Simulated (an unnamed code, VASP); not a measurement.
**CdS in VASP and in the unnamed code**

INCAR

```
ALGO = Normal
EDIFF = 1E-6
EDIFFG = -0.02
ENCUT = 520
GGA = PE
IBRION = 2
ISIF = 2
ISMEAR = -1
LASPH = True
LCHARG = False
LREAL = False
LWAVE = False
NELM = 100
NSW = 80
PREC = Accurate
SIGMA = 0.01
```

Contents of KPOINTS:

```
k-points
0
Gamma
  9 9 5
```

The input POSCAR:

```
CdS
1.0
    4.1688380995      0.0000000000      0.0000000000
   -2.0844190498      3.6103196984      0.0000000000
    0.0000000000      0.0000000000      6.7796174100
Cd S
2 2
Direct
    0.6666666667      0.3333333333      0.5002243700
    0.3333333333      0.6666666667      0.0002243700
    0.6666666667      0.3333333333      0.8767756300
    0.3333333333      0.6666666667      0.3767756300
```

Input for the unnamed code:

```yaml
crystal:
  lattice:
    - [4.1688380995, 0.0, 0.0]
    - [-2.0844190498, 3.6103196984, 0.0]
    - [0.0, 0.0, 6.77961741]
  atoms:
    - { symbol: Cd, position: [0.6666666667, 0.3333333333, 0.50022437] }
    - { symbol: Cd, position: [0.3333333333, 0.6666666667, 0.00022437] }
    - { symbol: S, position: [0.6666666667, 0.3333333333, 0.87677563] }
    - { symbol: S, position: [0.3333333333, 0.6666666667, 0.37677563] }
kpoints:
  mp_grid: { grid: [9, 9, 5] }
scf:
  occupations: { method: fermi_dirac, width: 0.01 }
hamiltonian:
  xc: pbe
  pseudopotentials: { kind: paw }
output:
  forces: true
  stress: true
  populations: true
  efg: { quadrupole_moments_barn: { S: -0.0694 }, contact_densities: true }
  write_density: true
  write_potential: true
  elf: true
  volumetric_format: npy
relax:
  f_tol: 0.02
  max_steps: 60
```

Alike in both runs: task relaxation of the atoms; functional PBE; k mesh 9 × 9 × 5; occupations fermi-dirac, width 0.01 eV; no spin polarisation.

```csv
,VASP,unnamed code
version,VASP 6.6.1,unnamed code
potentials or method,"VASP PAW PBE potentials, release 64 (Cd, S)","plane-wave PAW, scalar-relativistic"
plane-wave cutoff (eV),520,420
valence electrons in the cell,36,52
```

```tsv
	VASP	unnamed code	unnamed code less VASP
gap on the k mesh at the Fermi level, each at its own relaxed structure (eV)	1.16	1.16	-0.002
```

VASP's potentials hold 36 valence electrons a cell and the unnamed code's 52, so a difference there can come from the potentials and not from the codes. The unnamed code's warnings: stress scf threshold loose.

Noted on VASP's run: the relaxation stopped at its first step, so nothing moved.

Run times:

- unnamed code: 36 s of wall time on 1 thread of an Arm Neoverse N1, started by `dft run input.yaml --threads 1 --pin off --max-ram 3072MiB --backend cpu --events-out ev --progress --plain --runs-dir out`.

Each time is that of a single run on a shared host, so it is rough. The unnamed code's time covers its whole relaxation, of 2 steps. The unnamed code was a development build. These times show the scale of the cost.
